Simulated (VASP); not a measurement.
Runs of VASP 6.6.1 on Ni. The structure is that of space group P6_3/mmc (No. 194), or close to it. The cells are those of the table. This isn't the form of Ni at room conditions, which is fcc.

| task | cell | cutoff (eV) | smearing | gap on the mesh (eV) | pressure (GPa) | relaxed volume (Å³/atom) |
| --- | --- | --- | --- | --- | --- | --- |
| relaxation of cell and atoms | relaxed from a = 2.495, b = 2.495, c = 4.042 Å, angles 90.0, 90.0, 120.0°, 2 atoms | 600 | fermi-dirac 0.005 eV | none | 0.0 | (a) |
| single point | a = 2.477, b = 2.477, c = 4.090 Å, angles 90.0, 90.0, 120.0°, 2 atoms | 520 | fermi-dirac 0.05 eV | none | 0.0 | - |
| relaxation of cell and atoms | relaxed from a = 2.495, b = 2.495, c = 4.042 Å, angles 90.0, 90.0, 120.0°, 2 atoms | 600 | fermi-dirac 0.05 eV | none | 0.0 | 10.86 |
| single point | a = 2.473, b = 2.473, c = 4.099 Å, angles 90.0, 90.0, 120.0°, 2 atoms | 520 | fermi-dirac 0.005 eV | none | 0.0 | - |

Alike in all rows: level PBE; potentials or basis VASP PAW PBE potentials, release 64 (Ni); no spin polarisation; k mesh 17 × 17 × 10.

Problem. Estimate the missing entries.

Solution. (a) 10.85.

Caveats: the run has no spin polarisation.

A gap of «none» marks levels without a gap at the run's occupations.

Wall-clock times with 2 atoms in the input: PBE single point (2 runs), 63 to 81 s each; PBE cell relaxation (2 runs), 4.2 to 5.9 min each. They ran on one MPI rank of Intel Xeon 8259CL. Launch command: `mpirun -np 1 vasp_std > vasp.out`. The times give a sense of scale, and aren't a controlled comparison. The hosts were shared with other jobs.
